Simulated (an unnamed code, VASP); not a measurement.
## One calculation of SnO2, two programs

```
Sn O
1.0
     0.00000    4.42896    4.42896
     4.42896    0.00000    4.42896
     4.42896    4.42896    0.00000
Sn O
4 8
Direct
  0.12500 0.00578 0.62500
  0.62500 0.12500 0.12500
  0.12500 0.62500 0.12500
  0.12500 0.12500 0.12500
  0.89073 0.89073 0.89073
  0.89073 0.32781 0.89073
  0.89073 0.89073 0.32781
  0.32781 0.89073 0.89073
  0.92219 0.35927 0.35927
  0.35927 0.35927 0.92219
  0.35927 0.92219 0.35927
  0.35927 0.35927 0.35927
```

Alike in both runs: task single point; functional LDA; k mesh 6 × 6 × 6; occupations gaussian, width 0.05 eV; no spin polarisation.

```csv
,VASP,unnamed code
version,VASP 6.6.1,unnamed code
potentials or method,"VASP PAW LDA potentials, release 64 (Sn_d, O)","scalar-relativistic, plane waves, PAW"
plane-wave cutoff (eV),520,420
valence electrons in the cell,104,104
```

VASP gave:

| Quantity | Value |
| --- | --- |
| gap on the k mesh at the Fermi level (eV) | 0.73 |
| least direct gap on the mesh (eV) | 0.73 |
| pressure (GPa) | 10.4 |
| traceless stress, the component that is largest in VASP (GPa) | -14.52 |
| rms of the force components (eV/Å) | 3.497 |

What did the unnamed code give for the same quantities?

gap on the k mesh at the Fermi level (eV): 0.76; least direct gap on the mesh (eV): 0.77; pressure (GPa): 9.5; traceless stress, the component that is largest in VASP (GPa): -14.62; rms of the force components (eV/Å): 3.518.

The unnamed code warns that its potentials were made for another functional, while VASP's fit it. LDA's correlation is that of Perdew and Zunger in VASP and of Perdew and Wang (1992) in the unnamed code. Atom by atom the forces differ by 0.054 eV/Å (rms over components).

Cost of the runs:

|  | VASP | unnamed code |
| --- | --- | --- |
| wall time | not given | 18 s |
| run on | 1 core | 4 threads |
| processor | virtual AMD Turin | AMD EPYC 7R43 (Zen 3) |
| launch command | `mpirun -np 1 vasp_std > vasp.out` | `dft run input.yaml --threads 4 --pin off --max-ram 8192MiB --backend cpu --events-out ev --progress --plain --runs-dir out` |

Each run was timed once on a host shared with other jobs, which can slow it. A time includes anything else that the run computed. The unnamed code was a development build. These times show the scale of the cost.
